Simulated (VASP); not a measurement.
# CuI (F-43m) in VASP: notebook

Aim: see how the results for CuI move with the level of theory and the settings. Levels: RPBE, PBE0, PBEsol. Tasks: relaxation of cell and atoms, single point.

All numbers are computed with VASP 6.6.1; they aren't measurements. Logs are shortened: lines on timing, memory, paths and dates and some standing lists are left out, and cuts for length are marked.

## Step 1: The cell of the first run

The structure is cubic, space group F-43m (No. 216). Conventional cell: a = 6.063 Å, b = 6.063 Å, c = 6.063 Å, α = 90.00°, β = 90.00°, γ = 90.00°. Within 3.5 Å of I (site symmetry -43m) lie 4 Cu at 2.63 Å. Cu (site symmetry -43m) has 4 I at 2.63 Å within 3.5 Å.

## Step 2: Relaxation of cell and atoms, RPBE

The input, INCAR:

```
PREC = Accurate ; ENCUT = 600
EDIFF = 1E-6 ; ISMEAR = -1
SIGMA = 0.05 ; LREAL = False
LASPH = True ; NELM = 60
ALGO = Normal ; ISIF = 3
LWAVE = False ; LCHARG = False
GGA = RP ; IBRION = 2
NSW = 60 ; EDIFFG = -0.01
```

The input, KPOINTS:

```
regular mesh
0
Gamma
  8 8 8
```

The input, POSCAR:

```
CuI
1.0
    0.0000000000      3.0315000000      3.0315000000
    3.0315000000      0.0000000000      3.0315000000
    3.0315000000      3.0315000000      0.0000000000
I Cu
1 1
Direct
    0.0000000000      0.0000000000      0.0000000000
    0.7500000000      0.7500000000      0.7500000000
```

Potentials or basis: VASP PAW PBE potentials, release 64 (I, Cu).

On the command line:

```sh
cat potpaw_PBE.64/I/POTCAR potpaw_PBE.64/Cu/POTCAR > POTCAR
mpirun -np 1 vasp_std > vasp.out
```

OUTCAR:

```text
PREC = Accurate
   ENCUT = 600
   EDIFF = 1E-6
   ISMEAR = -1
   LREAL = False
   LASPH = True
   NELM = 60
   ISIF = 3
   GGA = RP
   IBRION = 2
   NSW = 60
   EDIFFG = -0.01

 ion  position               nearest neighbor table
   1  0.000  0.000  0.000-   2 2.63   2 2.63   2 2.63   2 2.63
   2  0.750  0.750  0.750-   1 2.63   1 2.63   1 2.63   1 2.63

  LATTYP: Found a face centered cubic cell.
 ALAT       =     6.0630000000

  Lattice vectors:

 A1 = (   0.0000000000,   3.0315000000,   3.0315000000)
 A2 = (   3.0315000000,   0.0000000000,   3.0315000000)
 A3 = (   3.0315000000,   3.0315000000,   0.0000000000)

Analysis of symmetry for initial positions (statically):
=====================================================================
 Subroutine PRICEL returns:
 Original cell was already a primitive cell.

 Routine SETGRP: Setting up the symmetry group for a
 face centered cubic supercell.

 Subroutine GETGRP returns: Found 24 space group operations
 (whereof 24 operations were pure point group operations)
 out of a pool of 48 trial point group operations.

The static configuration has the point symmetry T_d .

Analysis of symmetry for dynamics (positions and initial velocities):
=====================================================================
 Subroutine PRICEL returns:
 Original cell was already a primitive cell.

 Routine SETGRP: Setting up the symmetry group for a
 face centered cubic supercell.

 Subroutine GETGRP returns: Found 24 space group operations
 (whereof 24 operations were pure point group operations)
 out of a pool of 48 trial point group operations.

The dynamic configuration has the point symmetry T_d .

 Subroutine INISYM returns: Found 24 space group operations
 (whereof 24 operations are pure point group operations),
 and found     1 'primitive' translations

----------------------------------------------------------------------------------------

                                     Primitive cell

  volume of cell :      55.7189

  direct lattice vectors                    reciprocal lattice vectors
     0.000000000  3.031500000  3.031500000    -0.164934851  0.164934851  0.164934851
     3.031500000  0.000000000  3.031500000     0.164934851 -0.164934851  0.164934851
     3.031500000  3.031500000  0.000000000     0.164934851  0.164934851 -0.164934851

  length of vectors
     4.287188414  4.287188414  4.287188414     0.285675541  0.285675541  0.285675541

  position of ions in fractional coordinates (direct lattice)
     0.000000000  0.000000000  0.000000000
     0.750000000  0.750000000  0.750000000

  ion indices of the primitive-cell ions
   primitive index   ion index
                 1           1
                 2           2

----------------------------------------------------------------------------------------

 KPOINTS: regular mesh

Automatic generation of k-mesh.
 Grid dimensions read from file:
 generate k-points for:    8    8    8

 Generating k-lattice:

  Cartesian coordinates                     Fractional coordinates (reciprocal lattice)
    -0.020616856  0.020616856  0.020616856     0.125000000  0.000000000  0.000000000
     0.020616856 -0.020616856  0.020616856     0.000000000  0.125000000  0.000000000
     0.020616856  0.020616856 -0.020616856     0.000000000  0.000000000  0.125000000

  Length of vectors
     0.035709443  0.035709443  0.035709443

  Shift w.r.t. Gamma in fractional coordinates (k-lattice)
     0.000000000  0.000000000  0.000000000

 Subroutine IBZKPT returns following result:
 ===========================================

 Found     29 irreducible k-points:

 Following reciprocal coordinates:
            Coordinates               Weight
  0.000000  0.000000  0.000000      1.000000
  0.125000  0.000000  0.000000      8.000000
  0.250000  0.000000  0.000000      8.000000
  0.375000  0.000000  0.000000      8.000000
  0.500000  0.000000  0.000000      4.000000
  0.125000  0.125000  0.000000      6.000000
[... 16 lines left out ...]
  0.500000  0.250000  0.125000     48.000000
 -0.375000  0.250000  0.125000     24.000000
 [... further k-points ...]
   k-points           NKPTS =     29   k-points in BZ     NKDIM =     29   number of bands    NBANDS=     13
   number of dos      NEDOS =    301   number of ions     NIONS =      2
   total plane-waves  NPLWV =  46656
   dimension x,y,z NGX =    36 NGY =   36 NGZ =   36
   dimension x,y,z NGXF=    72 NGYF=   72 NGZF=   72
   ions per type =               1   1
   NGX,Y,Z   is equivalent  to a cutoff of  13.96, 13.96, 13.96 a.u.
   NGXF,Y,Z  is equivalent  to a cutoff of  27.92, 27.92, 27.92 a.u.
 SYSTEM =  unknown system
   PREC   = accura    normal or accurate (medium, high low for compatibility)
   ISTART =      0    job   : 0-new  1-cont  2-samecut
   ICHARG =      2    charge: 1-file 2-atom 10-const
   ISPIN  =      1    spin polarized calculation?
   LNONCOLLINEAR =      F non collinear calculations
   LSORBIT =      F    spin-orbit coupling
   LASPH  =      T    aspherical Exc in radial PAW
   ENCUT  =  600.0 eV  44.10 Ry    6.64 a.u.   8.56  8.56  8.56*2*pi/ulx,y,z
   NELM   =     60;   NELMIN=  2; NELMDL= -5     # of ELM steps
   EDIFF  = 0.1E-05   stopping-criterion for ELM
   LREAL  =      F    real-space projection
   EDIFFG = -.1E-01   stopping-criterion for IOM
   NSW    =     60    number of steps for IOM
   IBRION =      2    ionic relax: 0-MD 1-quasi-New 2-CG
   NFREE  =      1    steps in history (QN), initial steepest desc. (CG)
   ISIF   =      3    stress and relaxation
   ISYM   =      2    0-nonsym 1-usesym 2-fastsym
   POTIM  = 0.5000    time-step for ionic-motion
   TEBEG  =    0.0;   TEEND  =   0.0 temperature during run
   PSTRESS=    0.0 pullay stress
   NELECT =      18.0000    total number of electrons
   NUPDOWN=      -1.0000    fix difference up-down
   EMIN   =  10.00;   EMAX   =-10.00  energy-range for DOS
   EFERMI =   0.00;   METHOD = LEGACY
   ISMEAR =    -1;   SIGMA  =   0.05  broadening in eV -4-tet -1-fermi 0-gaus
   EFERMI_NEDOS =   21; number of points for ismear=-14 and -15
   IALGO  =     38    algorithm
   IMIX   =      4    mixing-type and parameters
     AMIX     =   0.40;   BMIX     =  1.00
     AMIX_MAG =   1.60;   BMIX_MAG =  1.00
  volume/ion in A,a.u.               =      27.86       188.00
  Fermi-wavevector in a.u.,A,eV,Ry     =   1.123306  2.122741 17.168055  1.261816
  Thomas-Fermi vector in A             =   2.259971
   LORBIT       =      0    0 simple, 1 ext, 2 COOP (PROOUT), +10 PAW based schemes
   GGA     = RP    functional components
   LHFCALC =     F    Hartree Fock is set to
   AEXX    =    0.0000 exact exchange contribution
   IVDW    =     0    specifies the selected vdW correction
   LEPSILON=     F    determine dielectric tensor
   LRPA    =     F    only Hartree local field effects (RPA)
 conjugate gradient relaxation of ions
 non-spin polarized calculation
  energy-cutoff  :      600.00
  volume of cell :       55.72
 maximum number of plane-waves:      1880
 NGX is ok and might be reduce to    36

--------------------------------------- Ionic step        1  -------------------------------------------

 number of electron      18.0000006 magnetization

 Free energy of the ion-electron system (eV)
  ---------------------------------------------------
  ext. energy  EPLUGINS =         0.00000000
  ---------------------------------------------------
  free energy    TOTEN  =        -4.83699760 eV

  energy without entropy =       -4.83699756  energy(sigma->0) =       -4.83699758

------------------------ aborting loop because EDIFF is reached ----------------------------------------

  FORCE on cell =-STRESS in cart. coord.  units (eV):
  Direction    XX          YY          ZZ          XY          YZ          ZX
  --------------------------------------------------------------------------------------
  -------------------------------------------------------------------------------------
  Total        0.8047297      0.8047297      0.8047297     -0.0000000      0.0000000     -0.0000000
  in kB       23.1397097     23.1397097     23.1397097     -0.0000000      0.0000000     -0.0000000
  external PRESSURE =      23.1397097 kB  Pullay stress =       0.0000000 kB
[... 93 lines left out ...]
  energy  without entropy=       -4.8631098106  energy(sigma->0) =       -4.86310991

--------------------------------------- Ionic step        4  -------------------------------------------

 number of electron      17.9999998 magnetization

 Free energy of the ion-electron system (eV)
  ---------------------------------------------------
  ext. energy  EPLUGINS =         0.00000000
  ---------------------------------------------------
  free energy    TOTEN  =        -4.86317543 eV

  energy without entropy =       -4.86317525  energy(sigma->0) =       -4.86317534

 E-fermi :   4.4988     XC(G=0):  -8.4009

 val. band max:        3.8962299998   @ k =   0.0000   0.0000   0.0000
 cond. band min:       5.0102023235   @ k =   0.0000   0.0000   0.0000
 fundamental gap:      1.1139723237
 Fermi energy:         4.4987565617

 k-point     1 :       0.0000    0.0000    0.0000
  band No.  band energies     occupation
      1      -9.7895      2.00000
      2       0.5241      2.00000
      3       0.5241      2.00000
      4       0.5241      2.00000
      5       2.3268      2.00000
      6       2.3268      2.00000
      7       3.8962      1.99999
      8       3.8962      1.99999
      9       3.8962      1.99999
     10       5.0102      0.00007
     11       8.8550      0.00000
     12       8.8550      0.00000
     13       8.8550      0.00000
[... 353 lines left out ...]
 k-point    24 :      -0.3750    0.2500    0.1250
  band No.  band energies     occupation
      1      -9.2547      2.00000
      2      -1.0611      2.00000
      3       0.0087      2.00000
      4       0.4721      2.00000
      5       2.2750      2.00000
      6       2.3390      2.00000
      7       2.4423      2.00000
      8       2.8050      2.00000
      9       3.0572      2.00000
     10       7.2901      0.00000
     11       8.7399      0.00000
     12      10.0517      0.00000
     13      11.2314      0.00000

 [... further k-points ...]
[... 5 lines left out ...]
  --------------------------------------------------------------------------------------
  -------------------------------------------------------------------------------------
  Total       -0.0074330     -0.0074330     -0.0074330      0.0000000      0.0000000     -0.0000000
  in kB       -0.2000689     -0.2000689     -0.2000689      0.0000000      0.0000000     -0.0000000
  external PRESSURE =      -0.2000689 kB  Pullay stress =       0.0000000 kB
[... 17 lines left out ...]
  FREE ENERGIE OF THE ION-ELECTRON SYSTEM (eV)
  ---------------------------------------------------
  free  energy   TOTEN  =        -4.8631754319 eV

  energy  without entropy=       -4.8631752524  energy(sigma->0) =       -4.86317534

 reached required accuracy - stopping structural energy minimisation
```

Run time: 66 s. Hardware: 1 thread of Intel Xeon Platinum 8488C (Sapphire Rapids), shared host; peak memory 0.22 GiB.

What came out:

```
Free energy                           : -4.8632 eV
Relaxed volume                        : 29.76 Å³/atom
Relaxed cell                          : a = 4.383 Å, b = 4.383 Å, c = 4.383 Å, α = 60.00°, β = 60.00°, γ = 60.00°
Space group after relaxing (to 0.1 Å) : F-43m (No. 216)
Energy gained by relaxing             : 13.1 meV/atom
Ionic steps                           : 4
Pressure after relaxing               : 0.0 GPa
Band gap on the k mesh                : 1.11 eV
```

Step by step:
```
step  energy change (eV)  largest force (eV/Å)  pressure (GPa)  volume (Å³)
   1              0.0000                0.0000            2.31        55.72
   2             -0.0259                0.0000            0.31        59.03
   3             -0.0261                0.0000           -0.09        59.68
   4             -0.0262                0.0000           -0.02        59.52
```

Final structure:
```cif
data_structure
_symmetry_space_group_name_H-M 'P 1'
_symmetry_Int_Tables_number 1
_cell_length_a 4.3827
_cell_length_b 4.3827
_cell_length_c 4.3827
_cell_angle_alpha 60.000
_cell_angle_beta 60.000
_cell_angle_gamma 60.000
_cell_volume 59.52
loop_
_atom_site_label
_atom_site_type_symbol
_atom_site_fract_x
_atom_site_fract_y
_atom_site_fract_z
_atom_site_occupancy
I1 I 0.00000 0.00000 0.00000 1
Cu1 Cu 0.75000 0.75000 0.75000 1
```

Caveat: the PAW data sets were made with another functional, which shifts forces and pressure a little; spin-orbit coupling is left out, which moves the levels of the heavy elements. RPBE and its kin give volumes clearly too large for solids.

## Step 3: Single point, PBE0

POSCAR is that of step 2.

The input, INCAR.step1:

```
PREC = Accurate ; ENCUT = 520
EDIFF = 1E-5 ; ISMEAR = -1
SIGMA = 0.05 ; LREAL = F
LASPH = T ; NELM = 100
ALGO = Normal ; ISIF = 2
LWAVE = T ; LCHARG = F
NBANDS = 16 ; GGA = PE
```

The input, INCAR.step2:

```
PREC = Accurate ; ENCUT = 520
EDIFF = 1E-6 ; ISMEAR = -1
SIGMA = 0.05 ; LREAL = F
LASPH = T ; NELM = 100
ALGO = Normal ; ISIF = 2
LWAVE = F ; LCHARG = F
GGA = PE ; LHFCALC = T
AEXX = 0.25 ; PRECFOCK = Normal
NBANDS = 16 ; ISTART = 1
```

The input, KPOINTS:

```
Automatic mesh
0
Gamma
  4 4 4
```

Potentials or basis: VASP PAW PBE potentials, release 64 (I, Cu).

On the command line:

```sh
cat potpaw_PBE.64/I/POTCAR potpaw_PBE.64/Cu/POTCAR > POTCAR
cp INCAR.step1 INCAR
mpirun -np 1 vasp_std > vasp.out
cp INCAR.step2 INCAR
mpirun -np 1 vasp_std > vasp.out
```

Wall time 5.5 min (1 thread of Intel Xeon Platinum 8488C (Sapphire Rapids), shared host); peak memory 0.18 GiB.

Results (log left out):

```
Free energy            : -7.0065 eV
Pressure               : 0.4 GPa
Band gap on the k mesh : 3.31 eV
```

Levels at points of the mesh, in eV from the valence-band top:
```tsv
k point	band 7	band 8	band 9	band 10	band 11	band 12
(0.00, 0.00, 0.00)	0.00	0.00	0.00	3.31	7.05	7.05
(0.50, 0.00, 0.00)	-2.44	-0.84	-0.84	4.33	7.56	7.56
(0.50, 0.50, 0.00)	-2.32	-1.97	-1.97	4.61	5.00	11.63
```

Caveat: the k points lie up to 0.45 Å⁻¹ apart; the PAW data sets were made with another functional, which shifts forces and pressure a little; spin-orbit coupling is left out, which moves the levels of the heavy elements.

## Step 4: Single point, PBEsol

This run uses another cell than the first one, of 28.42 Å³/atom.

The input, INCAR:

```
PREC = Accurate
ENCUT = 600
EDIFF = 1E-6
ISMEAR = -1
SIGMA = 0.05
LREAL = F
LASPH = T
NELM = 120
ALGO = Normal
ISIF = 2
LWAVE = F
LCHARG = T
GGA = PS
LELF = T
LVHAR = T
NBANDS = 16
GGA_COMPAT = F
```

The input, KPOINTS:

```
Automatic mesh
0
Gamma
  8 8 8
```

The input, POSCAR:

```
CuI
1.0
    0.0000000000      3.0515767440      3.0515767440
    3.0515767440      0.0000000000      3.0515767440
    3.0515767440      3.0515767440      0.0000000000
I Cu
1 1
Direct
    0.0000000000      0.0000000000      0.0000000000
    0.7500000000      0.7500000000      0.7500000000
```

On the command line:

```sh
cat potpaw_PBE.64/I/POTCAR potpaw_PBE.64/Cu/POTCAR > POTCAR
mpirun -np 1 vasp_std > vasp.out
```

Run time: 33 s. Hardware: 1 thread of AMD EPYC 7R13 (Zen 3), shared host; peak memory 0.19 GiB.

It converged, with:

| Property | Result |
| --- | --- |
| Free energy | -6.2749 eV |
| Pressure | -2.8 GPa |
| Band gap on the k mesh | 0.98 eV |

Levels at points of the mesh, in eV from the valence-band top:
```tsv
k point	band 7	band 8	band 9	band 10	band 11	band 12
(0.00, 0.00, 0.00)	0.00	0.00	0.00	0.98	4.85	4.85
(0.50, 0.00, 0.00)	-1.73	-0.68	-0.68	2.07	5.37	5.37
(0.50, 0.50, 0.00)	-1.71	-1.45	-1.45	2.65	2.86	8.94
```

Caveat: the PAW data sets were made with another functional, which shifts forces and pressure a little; spin-orbit coupling is left out, which moves the levels of the heavy elements.

## Step 5: The runs side by side

```csv
task,level,cell,k mesh,cutoff (eV),grid for exact exchange (PRECFOCK),share of exact exchange,gap on the mesh (eV),pressure (GPa)
relaxation of cell and atoms,RPBE,"relaxed from a = 4.287 Å, angles 60.0°, 2 atoms",8 × 8 × 8,600,-,-,1.11,0.0
single point,PBE0,"a = 4.287 Å, angles 60.0°, 2 atoms",4 × 4 × 4,520,Normal,0.25,3.31,0.4
single point,PBEsol,"a = 4.316 Å, angles 60.0°, 2 atoms",8 × 8 × 8,600,-,-,0.98,-2.8
```

Alike in all rows: potentials or basis VASP PAW PBE potentials, release 64 (I, Cu); no spin polarisation; smearing fermi-dirac 0.05 eV.

Caveats: some runs use coarse meshes; the PAW data sets were made with another functional, which shifts forces and pressure a little; spin-orbit coupling is left out, which moves the levels of the heavy elements.

Absolute energies hang on the potentials; compare differences alone.
